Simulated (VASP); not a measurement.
Runs of VASP 6.6.1 on AlIn2As3. The structure is trigonal, space group P3m1 (No. 156). Conventional cell: a = 4.216 Å, b = 4.216 Å, c = 10.337 Å, α = 90.00°, β = 90.00°, γ = 120.00°. Al (site symmetry 3m) has 4 As at 2.45 to 2.54 Å within 3.2 Å. In (site symmetry 3m) has 4 As at 2.61 to 2.65 Å within 3.4 Å. In (site symmetry 3m) has 4 As at 2.61 to 2.63 Å within 3.4 Å. As (site symmetry 3m) has 3 Al at 2.54 Å and 1 In at 2.65 Å within 3.4 Å. As (site symmetry 3m) has 4 In at 2.61 to 2.63 Å within 3.4 Å. As (site symmetry 3m) has 1 Al at 2.45 Å and 3 In at 2.61 Å within 3.2 Å. 

```csv
level,k mesh,cutoff (eV),smearing,gap on the mesh (eV),pressure (GPa),largest force (eV/Å)
PBE,6 × 6 × 2,500,gaussian 0.01 eV,0.21,2.0,0.06
PBE,6 × 6 × 2,500,fermi-dirac 0.001 eV,0.21,2.0,0.06
r2SCAN,6 × 6 × 2,550,gaussian 0.01 eV,0.69,0.0,0.01
PBE,8 × 8 × 1,500,gaussian 0.01 eV,0.22,2.1,0.08
PBE,6 × 6 × 2,500,methfessel-paxton 0.05 eV,0.21,2.0,0.06
PBE,2 × 2 × 2,500,gaussian 0.01 eV,(a),(b),0.57
```

Alike in all rows: task single point; potentials or basis VASP PAW PBE potentials, release 64 (Al, In_d, As); no spin polarisation; cell as given.

Question: Fill in the values left out.

Answer: (a) 0.16; (b) 4.2.

Caveats: some runs use coarse meshes; semilocal functionals underestimate gaps, and a narrow one can read as zero; spin-orbit coupling is left out, which moves the levels of the heavy elements; the PAW data sets were made with another functional, which shifts forces and pressure a little (at least some runs).

A k mesh can miss the band edges, and the runs leave out spin-orbit coupling on As, In.

Wall times with 6 atoms in the input: PBE single point (5 runs), 19 to 48 s each; r2SCAN single point, 2 min. They ran on one MPI rank of Intel Xeon 8481C. Launch command: `mpirun -np 1 vasp_std > vasp.out`. This isn't a like-for-like benchmark. The hosts were shared, so the times are rough.
